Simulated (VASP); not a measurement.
# B (P6/mmm) in VASP: notebook

The runs below take B through single point, relaxation of cell and atoms, with LDA.

Everything below comes from runs of VASP 6.6.1. Logs are shortened: lines on timing, memory, paths and dates and some standing lists are left out, and cuts for length are marked.

## (1) The cell of the first run

Symmetry: P6/mmm, No. 191, hexagonal system. Conventional cell: a = 2.940 Å, b = 2.940 Å, c = 2.895 Å, α = 90.00°, β = 90.00°, γ = 120.00°. B (site symmetry 6/mmm) has 20 B at 2.23 to 2.94 Å within 3.0 Å. B (site symmetry -6m2) has 9 B at 1.70 to 2.23 Å within 2.3 Å.

## (2) Single point, LDA (volume scaled by 1.12)

INCAR reads:

```
SYSTEM = B
PREC     = Accurate       ! precision mode
ENCUT    = 520            ! plane-wave cutoff, eV
EDIFF    = 1E-6           ! SCF threshold, eV
ISMEAR   = -1             ! smearing method
SIGMA    = 0.1            ! smearing width, eV
LREAL    = .FALSE.        ! projectors in reciprocal space
LASPH    = .TRUE.         ! aspherical terms in the spheres
NELM     = 100            ! most SCF steps
ALGO     = Normal         ! electronic algorithm
ISIF     = 2              ! what is computed and relaxed
LWAVE    = .FALSE.        ! write WAVECAR
LCHARG   = .FALSE.        ! write CHGCAR
NBANDS   = 12             ! bands
```

KPOINTS reads:

```
Automatic mesh
0
G
  14 14 13
  0 0 0
```

POSCAR reads:

```
B
1.0
    2.9397879674      0.0000000000      0.0000000000
   -1.4698939837      2.5459310615      0.0000000000
    0.0000000000      0.0000000000      2.8953145940
B
3
Direct
    0.0000000000      0.0000000000      0.0000000000
    0.3333333333      0.6666666667      0.5000000000
    0.6666666667      0.3333333333      0.5000000000
```

Potentials or basis: VASP PAW LDA potentials, release 64 (B).

On the command line:

```
> cat potpaw_LDA.64/B/POTCAR > POTCAR
> mpirun -np 1 vasp_std > vasp.out
```

OUTCAR:

```text
SYSTEM = B
   PREC = Accurate
   ENCUT = 520
   EDIFF = 1E-6
   ISMEAR = -1
   LREAL = .FALSE.
   LASPH = .TRUE.
   NELM = 100
   ISIF = 2

 ion  position               nearest neighbor table
   1  0.000  0.000  0.000-
   2  0.333  0.667  0.500-   3 1.70   3 1.70   3 1.70
   3  0.667  0.333  0.500-   2 1.70   2 1.70   2 1.70

  LATTYP: Found a hexagonal cell.
 ALAT       =     2.9397879674
 C/A-ratio  =     0.9848719112

  Lattice vectors:

 A1 = (   2.9397879674,   0.0000000000,   0.0000000000)
 A2 = (  -1.4698939837,   2.5459310615,   0.0000000000)
 A3 = (   0.0000000000,   0.0000000000,   2.8953145940)

Analysis of symmetry for initial positions (statically):
=====================================================================
 Subroutine PRICEL returns:
 Original cell was already a primitive cell.

 Routine SETGRP: Setting up the symmetry group for a
 hexagonal supercell.

 Subroutine GETGRP returns: Found 24 space group operations
 (whereof 24 operations were pure point group operations)
 out of a pool of 24 trial point group operations.

The static configuration has the point symmetry D_6h.

Analysis of symmetry for dynamics (positions and initial velocities):
=====================================================================
 Subroutine PRICEL returns:
 Original cell was already a primitive cell.

 Routine SETGRP: Setting up the symmetry group for a
 hexagonal supercell.

 Subroutine GETGRP returns: Found 24 space group operations
 (whereof 24 operations were pure point group operations)
 out of a pool of 24 trial point group operations.

The dynamic configuration has the point symmetry D_6h.

 Subroutine INISYM returns: Found 24 space group operations
 (whereof 24 operations are pure point group operations),
 and found     1 'primitive' translations

----------------------------------------------------------------------------------------

                                     Primitive cell

  volume of cell :      21.6700

  direct lattice vectors                    reciprocal lattice vectors
     2.939787967  0.000000000  0.000000000     0.340160587  0.196391806  0.000000000
    -1.469893984  2.545931062  0.000000000     0.000000000  0.392783613  0.000000000
     0.000000000  0.000000000  2.895314594     0.000000000  0.000000000  0.345385611

  length of vectors
     2.939787967  2.939787967  2.895314594     0.392783613  0.392783613  0.345385611

  position of ions in fractional coordinates (direct lattice)
     0.000000000  0.000000000  0.000000000
     0.333333333  0.666666667  0.500000000
     0.666666667  0.333333333  0.500000000

  ion indices of the primitive-cell ions
   primitive index   ion index
                 1           1
                 2           2
                 3           3

----------------------------------------------------------------------------------------

 KPOINTS: Automatic mesh

Automatic generation of k-mesh.
 Grid dimensions read from file:
 generate k-points for:   14   14   13

 Generating k-lattice:

  Cartesian coordinates                     Fractional coordinates (reciprocal lattice)
     0.024297185  0.014027986  0.000000000     0.071428571  0.000000000  0.000000000
     0.000000000  0.028055972  0.000000000     0.000000000  0.071428571  0.000000000
     0.000000000  0.000000000  0.026568124     0.000000000  0.000000000  0.076923077

  Length of vectors
     0.028055972  0.028055972  0.026568124

  Shift w.r.t. Gamma in fractional coordinates (k-lattice)
     0.000000000  0.000000000  0.000000000

 Subroutine IBZKPT returns following result:
 ===========================================

 Found    168 irreducible k-points:

 Following reciprocal coordinates:
            Coordinates               Weight
  0.000000  0.000000  0.000000      1.000000
  0.071429  0.000000  0.000000      6.000000
  0.142857 -0.000000  0.000000      6.000000
  0.214286  0.000000  0.000000      6.000000
  0.285714  0.000000  0.000000      6.000000
  0.357143  0.000000  0.000000      6.000000
[... 16 lines left out ...]
  0.285714  0.285714  0.000000      6.000000
  0.357143  0.285714  0.000000      6.000000
 [... further k-points ...]
   k-points           NKPTS =    168   k-points in BZ     NKDIM =    168   number of bands    NBANDS=     12
   number of dos      NEDOS =    301   number of ions     NIONS =      3
   total plane-waves  NPLWV =  13824
   dimension x,y,z NGX =    24 NGY =   24 NGZ =   24
   dimension x,y,z NGXF=    48 NGYF=   48 NGZF=   48
   ions per type =               3
   NGX,Y,Z   is equivalent  to a cutoff of  13.57, 13.57, 13.78 a.u.
   NGXF,Y,Z  is equivalent  to a cutoff of  27.14, 27.14, 27.56 a.u.
 SYSTEM =  B
   PREC   = accura    normal or accurate (medium, high low for compatibility)
   ISTART =      0    job   : 0-new  1-cont  2-samecut
   ICHARG =      2    charge: 1-file 2-atom 10-const
   ISPIN  =      1    spin polarized calculation?
   LNONCOLLINEAR =      F non collinear calculations
   LSORBIT =      F    spin-orbit coupling
   LASPH  =      T    aspherical Exc in radial PAW
   ENCUT  =  520.0 eV  38.22 Ry    6.18 a.u.   5.47  5.47  5.38*2*pi/ulx,y,z
   NELM   =    100;   NELMIN=  2; NELMDL= -5     # of ELM steps
   EDIFF  = 0.1E-05   stopping-criterion for ELM
   LREAL  =      F    real-space projection
   EDIFFG = 0.1E-04   stopping-criterion for IOM
   NSW    =      0    number of steps for IOM
   IBRION =     -1    ionic relax: 0-MD 1-quasi-New 2-CG
   NFREE  =      0    steps in history (QN), initial steepest desc. (CG)
   ISIF   =      2    stress and relaxation
   ISYM   =      2    0-nonsym 1-usesym 2-fastsym
   POTIM  = 0.5000    time-step for ionic-motion
   TEBEG  =    0.0;   TEEND  =   0.0 temperature during run
   PSTRESS=    0.0 pullay stress
   NELECT =       9.0000    total number of electrons
   NUPDOWN=      -1.0000    fix difference up-down
   EMIN   =  10.00;   EMAX   =-10.00  energy-range for DOS
   EFERMI =   0.00;   METHOD = LEGACY
   ISMEAR =    -1;   SIGMA  =   0.10  broadening in eV -4-tet -1-fermi 0-gaus
   EFERMI_NEDOS =   21; number of points for ismear=-14 and -15
   IALGO  =     38    algorithm
   IMIX   =      4    mixing-type and parameters
     AMIX     =   0.40;   BMIX     =  1.00
     AMIX_MAG =   1.60;   BMIX_MAG =  1.00
  volume/ion in A,a.u.               =       7.22        48.75
  Fermi-wavevector in a.u.,A,eV,Ry     =   1.221433  2.308173 20.298501  1.491898
  Thomas-Fermi vector in A             =   2.356615
   LORBIT       =      0    0 simple, 1 ext, 2 COOP (PROOUT), +10 PAW based schemes
   GGA     = CA    functional components
   LHFCALC =     F    Hartree Fock is set to
   AEXX    =    0.0000 exact exchange contribution
   IVDW    =     0    specifies the selected vdW correction
   LEPSILON=     F    determine dielectric tensor
   LRPA    =     F    only Hartree local field effects (RPA)
 non-spin polarized calculation
  energy-cutoff  :      520.00
  volume of cell :       21.67
 maximum number of plane-waves:       611
 NGX is ok and might be reduce to    24
   NGX = 11   NGY = 11   NGZ = 11

 number of electron       9.0000000 magnetization

 Free energy of the ion-electron system (eV)
  ---------------------------------------------------
  ext. energy  EPLUGINS =         0.00000000
  ---------------------------------------------------
  free energy    TOTEN  =       -19.17334366 eV

  energy without entropy =      -19.15739959  energy(sigma->0) =      -19.16537163

 E-fermi :   7.4480     XC(G=0): -12.0574

 val. band max:        7.4348929222   @ k =   0.2143   0.2143   0.3077
 cond. band min:       7.4924942061   @ k =   0.2857   0.2143   0.0000
 fundamental gap:      0.0576012839
 Fermi energy:         7.4479846825

 k-point     1 :       0.0000    0.0000    0.0000
  band No.  band energies     occupation
      1      -8.5561      2.00000
      2       3.5379      2.00000
      3       6.4381      1.99992
      4       6.4381      1.99992
      5       8.3060      0.00038
      6       8.3060      0.00038
      7       9.3043      0.00000
      8      16.2466      0.00000
      9      16.6426      0.00000
     10      17.4317      0.00000
     11      18.7544      0.00000
     12      20.2574      0.00000

 k-point     2 :       0.0714    0.0000    0.0000
  band No.  band energies     occupation
      1      -8.4626      2.00000
      2       3.6471      2.00000
      3       5.5808      2.00000
      4       5.8142      2.00000
      5       8.6507      0.00001
      6       9.0479      0.00000
      7       9.4074      0.00000
      8      16.3988      0.00000
      9      17.0161      0.00000
     10      17.1940      0.00000
     11      18.4670      0.00000
     12      20.2042      0.00000

 k-point     3 :       0.1429   -0.0000    0.0000
  band No.  band energies     occupation
      1      -8.1822      2.00000
      2       3.9737      2.00000
      3       3.9772      2.00000
      4       4.8447      2.00000
      5       8.8820      0.00000
      6       9.7106      0.00000
      7      10.3413      0.00000
      8      16.4753      0.00000
      9      16.6216      0.00000
     10      17.7424      0.00000
     11      17.8569      0.00000
     12      20.0966      0.00000

 k-point     4 :       0.2143    0.0000    0.0000
  band No.  band energies     occupation
      1      -7.7156      2.00000
      2       2.2221      2.00000
      3       3.9710      2.00000
      4       4.5162      2.00000
      5       8.8864      0.00000
      6      10.0845      0.00000
      7      11.6498      0.00000
      8      15.2253      0.00000
      9      16.3354      0.00000
     10      16.9873      0.00000
     11      18.8379      0.00000
     12      20.1476      0.00000

 k-point     5 :       0.2857    0.0000    0.0000
  band No.  band energies     occupation
      1      -7.0644      2.00000
      2       0.4868      2.00000
      3       3.2666      2.00000
      4       5.2711      2.00000
      5       8.8024      0.00000
      6      10.5237      0.00000
      7      12.7469      0.00000
      8      13.6203      0.00000
      9      15.5490      0.00000
     10      16.4048      0.00000
     11      20.0818      0.00000
     12      20.5533      0.00000
[... 228 lines left out ...]
      1      -5.1312      2.00000
      2      -1.3806      2.00000
      3      -0.2402      2.00000
      4       7.4925      0.78106
      5      10.4428      0.00000
      6      11.6754      0.00000
      7      12.0852      0.00000
      8      13.0558      0.00000
      9      13.2187      0.00000
     10      15.4613      0.00000
     11      18.1642      0.00000
     12      25.1818      0.00000

 k-point    22 :       0.3571    0.2143    0.0000
  band No.  band energies     occupation
      1      -4.0493      2.00000
      2      -2.7697      2.00000
      3      -0.4277      2.00000
      4       8.7058      0.00001
      5      10.1942      0.00000
      6      10.5661      0.00000
      7      12.3145      0.00000
      8      12.8300      0.00000
      9      13.2879      0.00000
     10      15.2352      0.00000
     11      19.2698      0.00000
     12      23.5134      0.00000

 k-point    23 :       0.2857    0.2857    0.0000
  band No.  band energies     occupation
      1      -4.1368      2.00000
      2      -1.7274      2.00000
      3      -1.5813      2.00000
      4       8.6142      0.00002
      5      10.8093      0.00000
      6      11.2002      0.00000
      7      11.7168      0.00000
      8      12.4310      0.00000
      9      13.0923      0.00000
     10      16.3403      0.00000
     11      18.0156      0.00000
     12      23.1700      0.00000

 k-point    24 :       0.3571    0.2857    0.0000
  band No.  band energies     occupation
      1      -3.0944      2.00000
      2      -2.8501      2.00000
      3      -1.7381      2.00000
      4       9.6570      0.00000
      5      10.2172      0.00000
      6      10.9387      0.00000
      7      11.4160      0.00000
      8      12.5851      0.00000
      9      12.9566      0.00000
     10      16.7032      0.00000
     11      18.3333      0.00000
     12      22.0419      0.00000

 [... further k-points ...]
[... 5 lines left out ...]
  --------------------------------------------------------------------------------------
  -------------------------------------------------------------------------------------
  Total       -3.5666104     -3.5666104     -1.9360049     -0.0000000      0.0000000      0.0000000
  in kB     -263.6986139   -263.6986139   -143.1392174     -0.0000000      0.0000000      0.0000000
  external PRESSURE =    -223.5121484 kB  Pullay stress =       0.0000000 kB

 VOLUME and BASIS-vectors are now :
 -----------------------------------------------------------------------------
  energy-cutoff  :      520.00
  volume of cell :       21.67
      direct lattice vectors                 reciprocal lattice vectors
     2.939787967  0.000000000  0.000000000     0.340160587  0.196391806  0.000000000
    -1.469893984  2.545931062  0.000000000     0.000000000  0.392783613  0.000000000
     0.000000000  0.000000000  2.895314594     0.000000000  0.000000000  0.345385611

 POSITION                                       TOTAL-FORCE (eV/Angst)
 -----------------------------------------------------------------------------------
      0.00000      0.00000      0.00000        -0.000000      0.000000      0.000000
     -0.00000      1.69729      1.44766        -0.000000     -0.000000      0.000000
      1.46989      0.84864      1.44766         0.000000      0.000000     -0.000000
 -----------------------------------------------------------------------------------
    total drift:                                0.000000     -0.000000      0.000000

  FREE ENERGIE OF THE ION-ELECTRON SYSTEM (eV)
  ---------------------------------------------------
  free  energy   TOTEN  =       -19.1733436593 eV

  energy  without entropy=      -19.1573995930  energy(sigma->0) =      -19.16537163
```

Wall time 13 s (1 thread of Intel Xeon Platinum 8559C (Emerald Rapids), shared host); peak memory 0.14 GiB.

Results:

```
Free energy : -19.1733 eV
Pressure    : -22.4 GPa
```

Caveat: the cell differs from its parent crystal (volume scaled by 1.12).

## (3) Single point, LDA

This run uses another cell than the first one, of 6.45 Å³/atom, 0.893 times its volume.

INCAR reads:

```
PREC = Accurate ; ENCUT = 520
EDIFF = 1E-6 ; ISMEAR = -1
SIGMA = 0.1 ; LREAL = False
LASPH = True ; NELM = 60
ALGO = Normal ; ISIF = 2
LWAVE = False ; LCHARG = False
NBANDS = 12
```

KPOINTS reads:

```
regular mesh
0
Gamma
  17 17 15
```

POSCAR reads:

```
B
1.0
    2.8308053026      0.0000000000      0.0000000000
   -1.4154026513      2.4515493052      0.0000000000
    0.0000000000      0.0000000000      2.7879806286
B
3
Direct
    0.0000000000      0.0000000000      0.0000000000
    0.3333333333      0.6666666667      0.5000000000
    0.6666666667      0.3333333333      0.5000000000
```

Potentials or basis: VASP PAW LDA potentials, release 64 (B).

On the command line:

```
> cat potpaw_LDA.64/B/POTCAR > POTCAR
> mpirun -np 1 vasp_std > vasp.out
```

Wall time 20 s (1 thread of Intel Xeon Platinum 8559C (Emerald Rapids), shared host); peak memory 0.15 GiB.

It converged, with:

* Free energy: -19.3472 eV
* Pressure: 0.3 GPa

Levels at points of the mesh, in eV from the Fermi level:
| k point | band 2 | band 3 | band 4 | band 5 | band 6 | band 7 |
| --- | --- | --- | --- | --- | --- | --- |
| (0.00, 0.00, 0.00) | -4.39 | -1.15 | -1.15 | 0.80 | 0.80 | 2.60 |

(Continued in part 2 of 2.)
